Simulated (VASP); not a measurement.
# AgO (C2/c) in VASP: single point with r2SCAN

Aim: the single point of AgO with r2SCAN.

All numbers are computed with VASP 6.6.1; they aren't measurements. Logs are shortened: lines on timing, memory, paths and dates and some standing lists are left out, and cuts for length are marked.

**1. The cell of the first run**

The structure is monoclinic, space group C2/c (No. 15). The conventional cell has a = 4.751 Å, b = 4.357 Å, c = 5.576 Å, α = 90.00°, β = 90.65°, γ = 90.00°. Ag (site symmetry -1) has 4 O at 2.13 Å within 2.8 Å. O (site symmetry 2) has 4 Ag at 2.13 Å and 2 O at 2.79 Å within 2.8 Å.

**2. Single point, r2SCAN**

Contents of POSCAR:

```
AgO
1.0
    2.3755907500     -2.1783877000      0.0000000000
    2.3755907500      2.1783877000      0.0000000000
   -0.0628070800      0.0000000000      5.5756648500
Ag O
2 2
Direct
    0.0000000000      0.5000000000      0.5000000000
    0.5000000000      0.0000000000      0.0000000000
    0.0035848100      0.9964151900      0.2500000000
    0.9964151900      0.0035848100      0.7500000000
```

Contents of INCAR.step1:

```
SYSTEM = AgO
ALGO = Normal ; EDIFF = 1E-5
ENCUT = 660 ; GGA = PE
GGA_COMPAT = .FALSE. ; ISMEAR = 0
LASPH = .TRUE. ; LCHARG = .FALSE.
LREAL = .FALSE. ; LWAVE = .TRUE.
NBANDS = 25 ; NELM = 120
PREC = Accurate ; SIGMA = 0.1
```

Contents of INCAR.step2:

```
SYSTEM = AgO
ALGO = Normal ; EDIFF = 1E-6
ENCUT = 660 ; GGA_COMPAT = .FALSE.
ISIF = 2 ; ISMEAR = 0
ISTART = 1 ; LASPH = .TRUE.
LCHARG = .FALSE. ; LMIXTAU = .TRUE.
LREAL = .FALSE. ; LWAVE = .FALSE.
METAGGA = R2SCAN ; NBANDS = 25
NELM = 120 ; PREC = Accurate
SIGMA = 0.1
```

Contents of KPOINTS:

```
k-points
0
G
  6 6 4
  0 0 0
```

Potentials or basis: VASP PAW PBE potentials, release 64 (Ag, O).

Command:

```console
> cat potpaw_PBE.64/Ag/POTCAR potpaw_PBE.64/O/POTCAR > POTCAR
> cp INCAR.step1 INCAR
> mpirun -np 1 vasp_std > vasp.out
> cp INCAR.step2 INCAR
> mpirun -np 1 vasp_std > vasp.out
```

OUTCAR:

```text
SYSTEM = AgO
   EDIFF = 1E-6
   ENCUT = 660
   ISIF = 2
   ISMEAR = 0
   ISTART = 1
   LASPH = .TRUE.
   LREAL = .FALSE.
   METAGGA = R2SCAN
   NELM = 120
   PREC = Accurate

 ion  position               nearest neighbor table
   1  0.000  0.500  0.500-   4 2.13   3 2.13   4 2.13   3 2.13   2 3.54   2 3.54   2 3.54   2 3.54

   2  0.500  0.000  0.000-   3 2.13   4 2.13   4 2.13   3 2.13   1 3.54   1 3.54   1 3.54   1 3.54

   3  0.004  0.996  0.250-   1 2.13   2 2.13   2 2.13   1 2.13
   4  0.996  0.004  0.750-   2 2.13   1 2.13   2 2.13   1 2.13

  LATTYP: Found a base centered monoclinic cell.
 ALAT       =     4.7511815000
 B/A-ratio  =     0.9169877850
 C/A-ratio  =     1.1736067300
 COS(beta)  =    -0.0112637860

  Lattice vectors:

 A1 = (   2.3755907500,  -2.1783877000,   0.0000000000)
 A2 = (   2.3755907500,   2.1783877000,   0.0000000000)
 A3 = (  -0.0628070800,   0.0000000000,   5.5756648500)

Analysis of symmetry for initial positions (statically):
=====================================================================
 Subroutine PRICEL returns:
 Original cell was already a primitive cell.

 Routine SETGRP: Setting up the symmetry group for a
 base centered monoclinic supercell.

 Subroutine GETGRP returns: Found  4 space group operations
 (whereof  2 operations were pure point group operations)
 out of a pool of  4 trial point group operations.

The static configuration has the point symmetry S_2 .
 The point group associated with its full space group is C_2h.

Analysis of symmetry for dynamics (positions and initial velocities):
=====================================================================
 Subroutine PRICEL returns:
 Original cell was already a primitive cell.

 Routine SETGRP: Setting up the symmetry group for a
 base centered monoclinic supercell.

 Subroutine GETGRP returns: Found  4 space group operations
 (whereof  2 operations were pure point group operations)
 out of a pool of  4 trial point group operations.

The dynamic configuration has the point symmetry S_2 .
 The point group associated with its full space group is C_2h.

 Subroutine INISYM returns: Found  4 space group operations
 (whereof  2 operations are pure point group operations),
 and found     1 'primitive' translations

----------------------------------------------------------------------------------------

                                     Primitive cell

  volume of cell :      57.7077

  direct lattice vectors                    reciprocal lattice vectors
     2.375590750 -2.178387700  0.000000000     0.210473963 -0.229527554  0.002370884
     2.375590750  2.178387700  0.000000000     0.210473963  0.229527554  0.002370884
    -0.062807080  0.000000000  5.575664850     0.000000000  0.000000000  0.179350809

  length of vectors
     3.223166825  3.223166825  5.576018584     0.311428657  0.311428657  0.179350809

  position of ions in fractional coordinates (direct lattice)
     0.000000000  0.500000000  0.500000000
     0.500000000  0.000000000  0.000000000
     0.003584810  0.996415190  0.250000000
     0.996415190  0.003584810  0.750000000

  ion indices of the primitive-cell ions
   primitive index   ion index
                 1           1
                 2           2
                 3           3
                 4           4

----------------------------------------------------------------------------------------

 KPOINTS: k-points

Automatic generation of k-mesh.
 Grid dimensions read from file:
 generate k-points for:    6    6    4

 Generating k-lattice:

  Cartesian coordinates                     Fractional coordinates (reciprocal lattice)
     0.035078994 -0.038254592  0.000395147     0.166666667  0.000000000  0.000000000
     0.035078994  0.038254592  0.000395147     0.000000000  0.166666667  0.000000000
     0.000000000  0.000000000  0.044837702     0.000000000  0.000000000  0.250000000

  Length of vectors
     0.051904776  0.051904776  0.044837702

  Shift w.r.t. Gamma in fractional coordinates (k-lattice)
     0.000000000  0.000000000  0.000000000

 Subroutine IBZKPT returns following result:
 ===========================================

 Found     47 irreducible k-points:

 Following reciprocal coordinates:
            Coordinates               Weight
  0.000000  0.000000  0.000000      1.000000
  0.166667 -0.000000  0.000000      4.000000
  0.333333 -0.000000  0.000000      4.000000
  0.500000  0.000000  0.000000      2.000000
  0.166667  0.166667  0.000000      2.000000
  0.333333  0.166667  0.000000      4.000000
[... 16 lines left out ...]
 -0.333333  0.166667  0.250000      4.000000
 -0.166667  0.166667  0.250000      4.000000
 [... further k-points ...]
   k-points           NKPTS =     47   k-points in BZ     NKDIM =     47   number of bands    NBANDS=     25
   number of dos      NEDOS =    301   number of ions     NIONS =      4
   total plane-waves  NPLWV =  37632
   dimension x,y,z NGX =    28 NGY =   28 NGZ =   48
   dimension x,y,z NGXF=    56 NGYF=   56 NGZF=   96
   ions per type =               2   2
   NGX,Y,Z   is equivalent  to a cutoff of  14.44, 14.44, 14.31 a.u.
   NGXF,Y,Z  is equivalent  to a cutoff of  28.88, 28.88, 28.62 a.u.
 SYSTEM =  AgO
   PREC   = accura    normal or accurate (medium, high low for compatibility)
   ISTART =      1    job   : 0-new  1-cont  2-samecut
   ICHARG =      0    charge: 1-file 2-atom 10-const
   ISPIN  =      1    spin polarized calculation?
   LNONCOLLINEAR =      F non collinear calculations
   LSORBIT =      F    spin-orbit coupling
   LASPH  =      T    aspherical Exc in radial PAW
   ENCUT  =  660.0 eV  48.51 Ry    6.96 a.u.   6.75  6.75 11.68*2*pi/ulx,y,z
   NELM   =    120;   NELMIN=  2; NELMDL=  0     # of ELM steps
   EDIFF  = 0.1E-05   stopping-criterion for ELM
   LREAL  =      F    real-space projection
   EDIFFG = 0.1E-04   stopping-criterion for IOM
   NSW    =      0    number of steps for IOM
   IBRION =     -1    ionic relax: 0-MD 1-quasi-New 2-CG
   NFREE  =      0    steps in history (QN), initial steepest desc. (CG)
   ISIF   =      2    stress and relaxation
   ISYM   =      2    0-nonsym 1-usesym 2-fastsym
   POTIM  = 0.5000    time-step for ionic-motion
   TEBEG  =    0.0;   TEEND  =   0.0 temperature during run
   PSTRESS=    0.0 pullay stress
   NELECT =      34.0000    total number of electrons
   NUPDOWN=      -1.0000    fix difference up-down
   EMIN   =  10.00;   EMAX   =-10.00  energy-range for DOS
   EFERMI =   0.00;   METHOD = LEGACY
   ISMEAR =     0;   SIGMA  =   0.10  broadening in eV -4-tet -1-fermi 0-gaus
   EFERMI_NEDOS =   21; number of points for ismear=-14 and -15
   IALGO  =     38    algorithm
   IMIX   =      4    mixing-type and parameters
     AMIX     =   0.40;   BMIX     =  1.00
     AMIX_MAG =   1.60;   BMIX_MAG =  1.00
  volume/ion in A,a.u.               =      14.43        97.36
  Fermi-wavevector in a.u.,A,eV,Ry     =   1.372429  2.593515 25.627420  1.883562
  Thomas-Fermi vector in A             =   2.498037
   LORBIT       =      0    0 simple, 1 ext, 2 COOP (PROOUT), +10 PAW based schemes
   METAGGA = R2SCAN    functional components
   LHFCALC =     F    Hartree Fock is set to
   AEXX    =    0.0000 exact exchange contribution
   IVDW    =     0    specifies the selected vdW correction
   LEPSILON=     F    determine dielectric tensor
   LRPA    =     F    only Hartree local field effects (RPA)
 non-spin polarized calculation
 Gauss-broadening in eV      SIGMA  =   0.10
  energy-cutoff  :      660.00
  volume of cell :       57.71
 maximum number of plane-waves:      2238
   NGX = 13   NGY = 13   NGZ = 23

 number of electron      33.9999998 magnetization

 Free energy of the ion-electron system (eV)
  ---------------------------------------------------
  ext. energy  EPLUGINS =         0.00000000
  ---------------------------------------------------
  free energy    TOTEN  =       -55.38542039 eV

  energy without entropy =      -55.37852106  energy(sigma->0) =      -55.38197072

 E-fermi :   4.7912     XC(G=0): -11.5247

 val. band max:        4.7040479070   @ k =  -0.1667   0.1667   0.0000
 cond. band min:       4.8183750271   @ k =   0.3333  -0.0000   0.0000
 fundamental gap:      0.1143271202
 Fermi energy:         4.7912268703

 k-point     1 :       0.0000    0.0000    0.0000
  band No.  band energies     occupation
      1     -15.1735      2.00000
      2     -14.2921      2.00000
      3      -3.0120      2.00000
      4      -1.7367      2.00000
      5      -1.5227      2.00000
      6      -0.1133      2.00000
[... 17 lines left out ...]
     24      19.1661      0.00000
     25      19.4108      0.00000

 k-point     2 :       0.1667   -0.0000    0.0000
  band No.  band energies     occupation
      1     -15.0846      2.00000
      2     -14.3148      2.00000
      3      -2.7799      2.00000
      4      -1.6596      2.00000
      5      -1.4646      2.00000
      6      -0.2795      2.00000
[... 17 lines left out ...]
     24      19.1727      0.00000
     25      19.4892      0.00000

 k-point     3 :       0.3333   -0.0000    0.0000
  band No.  band energies     occupation
      1     -14.9002      2.00000
      2     -14.3605      2.00000
      3      -2.2795      2.00000
      4      -1.4593      2.00000
      5      -1.2338      2.00000
      6      -1.1624      2.00000
[... 17 lines left out ...]
     24      17.8061      0.00000
     25      19.2794      0.00000

 k-point     4 :       0.5000    0.0000    0.0000
  band No.  band energies     occupation
      1     -14.8045      2.00000
      2     -14.3834      2.00000
      3      -1.9918      2.00000
      4      -1.6080      2.00000
      5      -1.3688      2.00000
      6      -0.8397      2.00000
[... 17 lines left out ...]
     24      16.0087      0.00000
     25      19.1577      0.00000
[... 477 lines left out ...]
 k-point    22 :       0.5000    0.1667    0.2500
  band No.  band energies     occupation
      1     -14.7192      2.00000
      2     -14.4079      2.00000
      3      -1.8374      2.00000
      4      -1.7021      2.00000
      5      -1.5677      2.00000
      6      -0.6008      2.00000
[... 17 lines left out ...]
     24      17.4698      0.00000
     25      18.4589      0.00000

 k-point    23 :      -0.3333    0.1667    0.2500
  band No.  band energies     occupation
      1     -14.7673      2.00000
      2     -14.4315      2.00000
      3      -1.9956      2.00000
      4      -1.6756      2.00000
      5      -1.2705      2.00000
      6      -0.8382      2.00000
[... 17 lines left out ...]
     24      16.7881      0.00000
     25      18.7720      0.00000

 k-point    24 :      -0.1667    0.1667    0.2500
  band No.  band energies     occupation
      1     -14.9047      2.00000
      2     -14.4412      2.00000
      3      -2.2842      2.00000
      4      -1.7601      2.00000
      5      -1.1819      2.00000
      6      -0.4277      2.00000
[... 17 lines left out ...]
     24      16.9767      0.00000
     25      18.8652      0.00000

 [... further k-points ...]
[... 5 lines left out ...]
  --------------------------------------------------------------------------------------
  -------------------------------------------------------------------------------------
  Total       -0.0028751      0.0143444     -0.0108900      0.0000000      0.0000000      0.0131918
  in kB       -0.0798230      0.3982542     -0.3023477      0.0000000      0.0000000      0.3662538
  external PRESSURE =       0.0053612 kB  Pullay stress =       0.0000000 kB

 VOLUME and BASIS-vectors are now :
 -----------------------------------------------------------------------------
  energy-cutoff  :      660.00
  volume of cell :       57.71
      direct lattice vectors                 reciprocal lattice vectors
     2.375590750 -2.178387700  0.000000000     0.210473963 -0.229527554  0.002370884
     2.375590750  2.178387700  0.000000000     0.210473963  0.229527554  0.002370884
    -0.062807080  0.000000000  5.575664850     0.000000000  0.000000000  0.179350809

 POSITION                                       TOTAL-FORCE (eV/Angst)
 -----------------------------------------------------------------------------------
      1.15639      1.08919      2.78783        -0.000000      0.000000      0.000000
      1.18780     -1.08919      0.00000        -0.000000      0.000000      0.000000
      2.35989      2.16277      1.39392         0.000000      0.001879      0.000000
      2.32849     -2.16277      4.18175         0.000000     -0.001879      0.000000
 -----------------------------------------------------------------------------------
    total drift:                                0.000000      0.000000     -0.000000

  FREE ENERGIE OF THE ION-ELECTRON SYSTEM (eV)
  ---------------------------------------------------
  free  energy   TOTEN  =       -55.3854203868 eV

  energy  without entropy=      -55.3785210555  energy(sigma->0) =      -55.38197072
```

Wall time 3.7 min (1 thread of Intel Xeon 8481C, shared host); peak memory 0.25 GiB.

Results:

| Quantity | Value |
| --- | --- |
| Free energy | -55.3854 eV |
| Pressure | 0.0 GPa |
| Band gap on the k mesh | zero (bands 17 and 18 overlap by 1.26 eV) |

Caveat: the PAW data sets were made with another functional, which shifts forces and pressure a little.

The gap in the log of VASP goes by the Fermi energy; the results here count the filled bands.